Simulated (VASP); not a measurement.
# BN in VASP: single point with PBE

Aim: the single point of BN with PBE.

All numbers are computed with VASP 6.6.1; they aren't measurements. Logs are shortened: lines on timing, memory, paths and dates and some standing lists are left out, and cuts for length are marked.

### 1 The cell of the first run

The cell holds a slab with vacuum, 2 atoms: a = 2.563 Å, b = 3.625 Å, c = 16.000 Å, α = 90.00°, β = 90.00°, γ = 90.00°.

### 2 Single point, PBE

File INCAR:

```
PREC     = Accurate       # precision mode
ENCUT    = 520            # plane-wave cutoff, eV
EDIFF    = 1E-6           # SCF threshold, eV
ISMEAR   = -1             # smearing method
SIGMA    = 0.02           # smearing width, eV
LREAL    = F              # projectors in reciprocal space
LASPH    = T              # aspherical terms in the spheres
NELM     = 120            # most SCF steps
ALGO     = Normal         # electronic algorithm
ISIF     = 2              # what is computed and relaxed
LWAVE    = F              # write WAVECAR
LCHARG   = F              # write CHGCAR
LDIPOL   = T            
IDIPOL   = 3            
DIPOL    = 0.5 0.5 0.500
GGA      = PE             # functional
NBANDS   = 11             # bands
GGA_COMPAT= F            
NELMDL   = -8
```

File KPOINTS:

```
regular mesh
0
Gamma
  12 8 1
```

File POSCAR:

```
BN
1.0
    2.5630581740      0.0000000000      0.0000000000
    0.0000000000      3.6247116308      0.0000000000
    0.0000000000      0.0000000000     16.0000000000
B N
1 1
Direct
    0.2500000000      0.1250000000      0.5000000000
    0.7500000000      0.8750000000      0.5000000000
```

Potentials or basis: VASP PAW PBE potentials, release 64 (B, N).

Run with:

```bash
$ cat potpaw_PBE.64/B/POTCAR potpaw_PBE.64/N/POTCAR > POTCAR
$ mpirun -np 1 vasp_std > vasp.out
```

OUTCAR:

```text
PREC = Accurate
   ENCUT = 520
   EDIFF = 1E-6
   ISMEAR = -1
   LREAL = F
   LASPH = T
   NELM = 120
   ISIF = 2
   GGA = PE
   NELMDL = -8

 ion  position               nearest neighbor table
   1  0.250  0.125  0.500-   2 1.57   2 1.57
   2  0.750  0.875  0.500-   1 1.57   1 1.57

  LATTYP: Found a simple orthorhombic cell.
 ALAT       =     2.5630581740
 B/A-ratio  =     1.4142135624
 C/A-ratio  =     6.2425426634

  Lattice vectors:

 A1 = (   2.5630581740,   0.0000000000,   0.0000000000)
 A2 = (   0.0000000000,   3.6247116308,   0.0000000000)
 A3 = (   0.0000000000,   0.0000000000,  16.0000000000)

Analysis of symmetry for initial positions (statically):
=====================================================================
 Subroutine PRICEL returns:
 Original cell was already a primitive cell.

 Routine SETGRP: Setting up the symmetry group for a
 simple orthorhombic supercell.

 Subroutine GETGRP returns: Found  4 space group operations
 (whereof  2 operations were pure point group operations)
 out of a pool of  8 trial point group operations.

The static configuration has the point symmetry C_1h.
 The point group associated with its full space group is C_2v.

Analysis of symmetry for dynamics (positions and initial velocities):
=====================================================================
 Subroutine PRICEL returns:
 Original cell was already a primitive cell.

 Routine SETGRP: Setting up the symmetry group for a
 simple orthorhombic supercell.

 Subroutine GETGRP returns: Found  4 space group operations
 (whereof  2 operations were pure point group operations)
 out of a pool of  8 trial point group operations.

The dynamic configuration has the point symmetry C_1h.
 The point group associated with its full space group is C_2v.

 Subroutine INISYM returns: Found  4 space group operations
 (whereof  2 operations are pure point group operations),
 and found     1 'primitive' translations

----------------------------------------------------------------------------------------

                                     Primitive cell

  volume of cell :     148.6455

  direct lattice vectors                    reciprocal lattice vectors
     2.563058174  0.000000000  0.000000000     0.390158916  0.000000000  0.000000000
     0.000000000  3.624711631  0.000000000     0.000000000  0.275884016  0.000000000
     0.000000000  0.000000000 16.000000000     0.000000000  0.000000000  0.062500000

  length of vectors
     2.563058174  3.624711631 16.000000000     0.390158916  0.275884016  0.062500000

  position of ions in fractional coordinates (direct lattice)
     0.250000000  0.125000000  0.500000000
     0.750000000  0.875000000  0.500000000

  ion indices of the primitive-cell ions
   primitive index   ion index
                 1           1
                 2           2

----------------------------------------------------------------------------------------

 KPOINTS: regular mesh

Automatic generation of k-mesh.
 Grid dimensions read from file:
 generate k-points for:   12    8    1

 Generating k-lattice:

  Cartesian coordinates                     Fractional coordinates (reciprocal lattice)
     0.032513243  0.000000000  0.000000000     0.083333333  0.000000000  0.000000000
     0.000000000  0.034485502  0.000000000     0.000000000  0.125000000  0.000000000
     0.000000000  0.000000000  0.062500000     0.000000000  0.000000000  1.000000000

  Length of vectors
     0.032513243  0.034485502  0.062500000

  Shift w.r.t. Gamma in fractional coordinates (k-lattice)
     0.000000000  0.000000000  0.000000000

 Subroutine IBZKPT returns following result:
 ===========================================

 Found     35 irreducible k-points:

 Following reciprocal coordinates:
            Coordinates               Weight
  0.000000  0.000000  0.000000      1.000000
  0.083333  0.000000  0.000000      2.000000
  0.166667  0.000000  0.000000      2.000000
  0.250000  0.000000  0.000000      2.000000
  0.333333  0.000000  0.000000      2.000000
  0.416667  0.000000  0.000000      2.000000
[... 16 lines left out ...]
  0.083333  0.375000  0.000000      4.000000
  0.166667  0.375000  0.000000      4.000000
 [... further k-points ...]
   k-points           NKPTS =     35   k-points in BZ     NKDIM =     35   number of bands    NBANDS=     11
   number of dos      NEDOS =    301   number of ions     NIONS =      2
   total plane-waves  NPLWV =  67200
   dimension x,y,z NGX =    20 NGY =   28 NGZ =  120
   dimension x,y,z NGXF=    40 NGYF=   56 NGZF=  240
   ions per type =               1   1
   NGX,Y,Z   is equivalent  to a cutoff of  12.97, 12.84, 12.47 a.u.
   NGXF,Y,Z  is equivalent  to a cutoff of  25.94, 25.68, 24.94 a.u.
 SYSTEM =  unknown system
   PREC   = accura    normal or accurate (medium, high low for compatibility)
   ISTART =      0    job   : 0-new  1-cont  2-samecut
   ICHARG =      2    charge: 1-file 2-atom 10-const
   ISPIN  =      1    spin polarized calculation?
   LNONCOLLINEAR =      F non collinear calculations
   LSORBIT =      F    spin-orbit coupling
   LASPH  =      T    aspherical Exc in radial PAW
   ENCUT  =  520.0 eV  38.22 Ry    6.18 a.u.   4.77  6.74 29.75*2*pi/ulx,y,z
   NELM   =    120;   NELMIN=  2; NELMDL= -8     # of ELM steps
   EDIFF  = 0.1E-05   stopping-criterion for ELM
   LREAL  =      F    real-space projection
   EDIFFG = 0.1E-04   stopping-criterion for IOM
   NSW    =      0    number of steps for IOM
   IBRION =     -1    ionic relax: 0-MD 1-quasi-New 2-CG
   NFREE  =      0    steps in history (QN), initial steepest desc. (CG)
   ISIF   =      2    stress and relaxation
   ISYM   =      2    0-nonsym 1-usesym 2-fastsym
   POTIM  = 0.5000    time-step for ionic-motion
   TEBEG  =    0.0;   TEEND  =   0.0 temperature during run
   PSTRESS=    0.0 pullay stress
   NELECT =       8.0000    total number of electrons
   NUPDOWN=      -1.0000    fix difference up-down
   EMIN   =  10.00;   EMAX   =-10.00  energy-range for DOS
   EFERMI =   0.00;   METHOD = LEGACY
   ISMEAR =    -1;   SIGMA  =   0.02  broadening in eV -4-tet -1-fermi 0-gaus
   EFERMI_NEDOS =   21; number of points for ismear=-14 and -15
   IALGO  =     38    algorithm
   IMIX   =      4    mixing-type and parameters
     AMIX     =   0.40;   BMIX     =  1.00
     AMIX_MAG =   1.60;   BMIX_MAG =  1.00
  volume/ion in A,a.u.               =      74.32       501.55
  Fermi-wavevector in a.u.,A,eV,Ry     =   0.618094  1.168027  5.197964  0.382040
  Thomas-Fermi vector in A             =   1.676413
   LORBIT       =      0    0 simple, 1 ext, 2 COOP (PROOUT), +10 PAW based schemes
   GGA     = PE    functional components
   LHFCALC =     F    Hartree Fock is set to
   AEXX    =    0.0000 exact exchange contribution
   IVDW    =     0    specifies the selected vdW correction
   LEPSILON=     F    determine dielectric tensor
   LRPA    =     F    only Hartree local field effects (RPA)
 non-spin polarized calculation
  energy-cutoff  :      520.00
  volume of cell :      148.65
 maximum number of plane-waves:      4030
 NGX is ok and might be reduce to    20

 number of electron       8.0000000 magnetization

 dipolmoment           0.000000      0.000000     -0.000000 electrons x Angstroem

 Free energy of the ion-electron system (eV)
  ---------------------------------------------------
  ext. energy  EPLUGINS =         0.00000000
  ---------------------------------------------------
  free energy    TOTEN  =       -12.71495406 eV

  energy without entropy =      -12.71344053  energy(sigma->0) =      -12.71419729

 E-fermi :  -4.7554     XC(G=0):  -2.2309

 val. band max:       -4.7634457823   @ k =   0.1667   0.0000   0.0000
 cond. band min:      -4.7500046574   @ k =   0.5000   0.2500   0.0000
 fundamental gap:      0.0134411249
 Fermi energy:        -4.7554050130

 k-point     1 :       0.0000    0.0000    0.0000
  band No.  band energies     occupation
      1     -19.9509      2.00000
      2      -7.8442      2.00000
      3      -7.7084      2.00000
      4      -6.5709      2.00000
      5      -5.1535      2.00000
      6       0.4875      0.00000
      7       0.5940      0.00000
      8       1.6427      0.00000
      9       1.6429      0.00000
     10       3.3526      0.00000
     11       3.8563      0.00000

 k-point     2 :       0.0833    0.0000    0.0000
  band No.  band energies     occupation
      1     -19.8628      2.00000
      2      -7.7208      2.00000
      3      -7.6419      2.00000
      4      -7.0533      2.00000
      5      -5.0398      2.00000
      6       0.5292      0.00000
      7       0.7569      0.00000
      8       1.7094      0.00000
      9       1.8068      0.00000
     10       3.4860      0.00000
     11       4.0813      0.00000

 k-point     3 :       0.1667    0.0000    0.0000
  band No.  band energies     occupation
      1     -19.6061      2.00000
      2      -8.1993      2.00000
      3      -7.4506      2.00000
      4      -7.3564      2.00000
      5      -4.7634      1.19835
      6       0.5243      0.00000
      7       1.2331      0.00000
      8       1.9832      0.00000
      9       2.2875      0.00000
     10       3.8982      0.00000
     11       4.6331      0.00000

 k-point     4 :       0.2500    0.0000    0.0000
  band No.  band energies     occupation
      1     -19.2080      2.00000
      2      -9.5649      2.00000
      3      -7.1742      2.00000
      4      -6.7720      2.00000
      5      -4.3736      0.00000
      6       0.2099      0.00000
      7       2.0021      0.00000
      8       2.6096      0.00000
      9       3.0683      0.00000
     10       4.6093      0.00000
     11       4.7204      0.00000

 k-point     5 :       0.3333    0.0000    0.0000
  band No.  band energies     occupation
      1     -18.7301      2.00000
      2     -10.8458      2.00000
      3      -6.8723      2.00000
      4      -6.0193      2.00000
      5      -3.9309      0.00000
      6      -0.4719      0.00000
      7       2.9392      0.00000
      8       3.6059      0.00000
      9       3.7697      0.00000
     10       4.2970      0.00000
     11       5.6220      0.00000
[... 211 lines left out ...]
 k-point    21 :       0.5000    0.2500    0.0000
  band No.  band energies     occupation
      1     -18.0344      2.00000
      2     -12.0315      2.00000
      3      -7.1663      2.00000
      4      -4.7500      0.86581
      5      -4.0333      0.00000
      6      -1.5483      0.00000
      7       4.0239      0.00000
      8       6.6644      0.00000
      9       6.7857      0.00000
     10       7.1021      0.00000
     11       7.2551      0.00000

 k-point    22 :       0.0000    0.3750    0.0000
  band No.  band energies     occupation
      1     -19.7607      2.00000
      2      -9.9556      2.00000
      3      -7.4622      2.00000
      4      -6.4908      2.00000
      5      -1.9964      0.00000
      6      -0.4807      0.00000
      7       2.0517      0.00000
      8       2.8048      0.00000
      9       3.1374      0.00000
     10       4.3093      0.00000
     11       4.7331      0.00000

 k-point    23 :       0.0833    0.3750    0.0000
  band No.  band energies     occupation
      1     -19.6745      2.00000
      2      -9.8538      2.00000
      3      -7.3435      2.00000
      4      -6.9442      2.00000
      5      -2.0547      0.00000
      6      -0.4301      0.00000
      7       2.2186      0.00000
      8       2.9429      0.00000
      9       3.3124      0.00000
     10       4.5745      0.00000
     11       4.8614      0.00000

 k-point    24 :       0.1667    0.3750    0.0000
  band No.  band energies     occupation
      1     -19.4234      2.00000
      2      -9.5565      2.00000
      3      -8.0487      2.00000
      4      -6.9943      2.00000
      5      -2.2759      0.00000
      6      -0.3252      0.00000
      7       2.6878      0.00000
      8       3.3485      0.00000
      9       3.8019      0.00000
     10       5.1897      0.00000
     11       5.2183      0.00000

 [... further k-points ...]

------------------------ aborting loop because EDIFF is reached ----------------------------------------

 vacuum level on the upper side and lower side of the slab       (xc-potential included)        -0.135        -0.135

  FORCE on cell =-STRESS in cart. coord.  units (eV):
  Direction    XX          YY          ZZ          XY          YZ          ZX
  --------------------------------------------------------------------------------------
  -------------------------------------------------------------------------------------
  Total       -5.8488479     -8.8151762     -0.0143355      0.0000000      0.0000000      0.0000000
  in kB      -63.0418580    -95.0144530     -0.1545152      0.0000000      0.0000000      0.0000000
  external PRESSURE =     -52.7369420 kB  Pullay stress =       0.0000000 kB

 VOLUME and BASIS-vectors are now :
 -----------------------------------------------------------------------------
  energy-cutoff  :      520.00
  volume of cell :      148.65
      direct lattice vectors                 reciprocal lattice vectors
     2.563058174  0.000000000  0.000000000     0.390158916  0.000000000  0.000000000
     0.000000000  3.624711631  0.000000000     0.000000000  0.275884016  0.000000000
     0.000000000  0.000000000 16.000000000     0.000000000  0.000000000  0.062500000

 POSITION                                       TOTAL-FORCE (eV/Angst)
 -----------------------------------------------------------------------------------
      0.64076      0.45309      8.00000         0.000000     -8.191065      0.000000
      1.92229      3.17162      8.00000         0.000000      8.191065      0.000000
 -----------------------------------------------------------------------------------
    total drift:                                0.000000     -0.000008      0.000000

  FREE ENERGIE OF THE ION-ELECTRON SYSTEM (eV)
  ---------------------------------------------------
  free  energy   TOTEN  =       -12.7149540566 eV

  energy  without entropy=      -12.7134405307  energy(sigma->0) =      -12.71419729

 vacuum level on the upper side and lower side of the slab         1.061         1.061
```

It took 1.9 min on 1 thread of Intel Xeon (Emerald Rapids), shared host; peak memory 0.26 GiB.

Results:

| Item | Value |
| --- | --- |
| Free energy | -12.7150 eV |
| Largest force | 8.191 eV/Å |
| Band gap on the k mesh | zero (bands 4 and 5 overlap by 0.49 eV) |

Forces on the atoms (eV/Å):
```
B    0.000 -8.191  0.000
N    0.000  8.191  0.000
```

Levels at points of the mesh, in eV from the Fermi level:
```csv
k point,band 1,band 2,band 3,band 4,band 5,band 6,band 7,band 8
"(0.00, 0.00, 0.00)",-15.20,-3.09,-2.95,-1.82,-0.40,5.24,5.35,6.40
"(0.50, 0.00, 0.00)",-13.36,-7.40,-1.78,-0.08,1.35,3.02,7.38,10.94
"(0.00, 0.50, 0.00)",-14.97,-5.44,-2.63,-1.72,3.21,4.07,7.49,8.30
"(0.50, 0.50, 0.00)",-13.20,-7.14,-2.95,0.09,0.15,3.41,10.45,11.88
```
